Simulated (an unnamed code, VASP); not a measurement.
# Two plane-wave programs on ZnO

Contents of POSCAR:

```
ZnO
1.0
    3.0407770624      0.0000000000      0.0000000000
   -1.5203885312      2.6333901833      0.0000000000
    0.0000000000      0.0000000000      5.5086383885
Zn O
2 2
Direct
    0.6666666667      0.3333333333      0.5150759457
    0.3333333333      0.6666666667      0.0150759457
    0.6666666667      0.3333333333      0.8652340543
    0.3333333333      0.6666666667      0.3652340543
```

File INCAR.step1:

```
SYSTEM = ZnO
  PREC = Accurate
  ENCUT = 520
  ISMEAR = 0
  SIGMA = 0.02
  LREAL = .FALSE.
  LASPH = .TRUE.
  NELM = 80
  NBANDS = 26
  GGA = PE
  ALGO = Normal
  EDIFF = 1E-4
  LWAVE = .TRUE.
  LCHARG = .FALSE.
```

INCAR.step2

```
SYSTEM = ZnO
  PREC = Accurate
  ENCUT = 520
  EDIFF = 1E-6
  ISMEAR = 0
  SIGMA = 0.02
  LREAL = .FALSE.
  LASPH = .TRUE.
  NELM = 80
  ALGO = Normal
  ISIF = 2
  LWAVE = .FALSE.
  LCHARG = .FALSE.
  METAGGA = R2SCAN
  LMIXTAU = .TRUE.
  NBANDS = 26
  ISTART = 1
```

File KPOINTS:

```
Automatic mesh
0
G
  12 12 6
  0 0 0
```

Input for the unnamed code:

```yaml
crystal:
  lattice:
    - [3.0407770624, 0.0, 0.0]
    - [-1.5203885312, 2.6333901833, 0.0]
    - [0.0, 0.0, 5.5086383885]
  atoms:
    - { symbol: Zn, position: [0.6666666667, 0.3333333333, 0.5150759457] }
    - { symbol: Zn, position: [0.3333333333, 0.6666666667, 0.0150759457] }
    - { symbol: O, position: [0.6666666667, 0.3333333333, 0.8652340543] }
    - { symbol: O, position: [0.3333333333, 0.6666666667, 0.3652340543] }
basis:
  ecutwfc: 500
kpoints:
  mp_grid: { grid: [12, 12, 6] }
  band_path: { path: [VBM, CBM], npoints: 2 }
hamiltonian:
  xc: r2scan
scf:
  occupations: { method: gaussian, width: 0.02 }
output:
  forces: true
  stress: true
  eigenvalues: true
checkpoint:
  read: start.run
  write: ck
  compress: false
  write_wavefunctions: false
  write_every: 100000
```

Alike in both runs: task single point; functional r2SCAN; k mesh 12 × 12 × 6; occupations gaussian, width 0.02 eV; no spin polarisation.

|  | VASP | unnamed code |
| --- | --- | --- |
| version | VASP 6.6.1 | unnamed code |
| potentials or method | VASP PAW PBE potentials, release 64 (Zn, O) | scalar-relativistic, plane waves, PAW |
| plane-wave cutoff (eV) | 520 | 500 |
| valence electrons in the cell | 36 | 36 |

|  | VASP | unnamed code | unnamed code less VASP |
| --- | --- | --- | --- |
| gap on the k mesh at the Fermi level (eV) | 1.12 | 1.12 | +0.001 |
| least direct gap on the mesh (eV) | 1.12 | 1.12 | +0.001 |
| pressure (GPa) | 11.1 | 9.7 | -1.40 |
| traceless stress, the component that is largest in VASP (GPa) | -9.61 | -9.66 | -0.052 |
| rms of the force components (eV/Å) | 0.005 | 0.000 | -0.0049 |

VASP's potentials were made for PBE, not for r2SCAN. Atom by atom the forces differ by 0.005 eV/Å (rms over components). The functional is the same, so the differences come from potentials, cutoffs and numerics.

Run times:

- unnamed code: 29 s of wall time on 1 thread of an Intel Xeon Platinum 8259CL (Skylake/Cascade Lake), started by `dft run input.yaml --threads 1 --pin off --max-ram 2560MiB --backend cpu --events-out ev --progress --plain --runs-dir out`.

Each run was timed once on a host shared with other jobs, which can slow it. A time includes anything else that the run computed. The unnamed code was a development build.
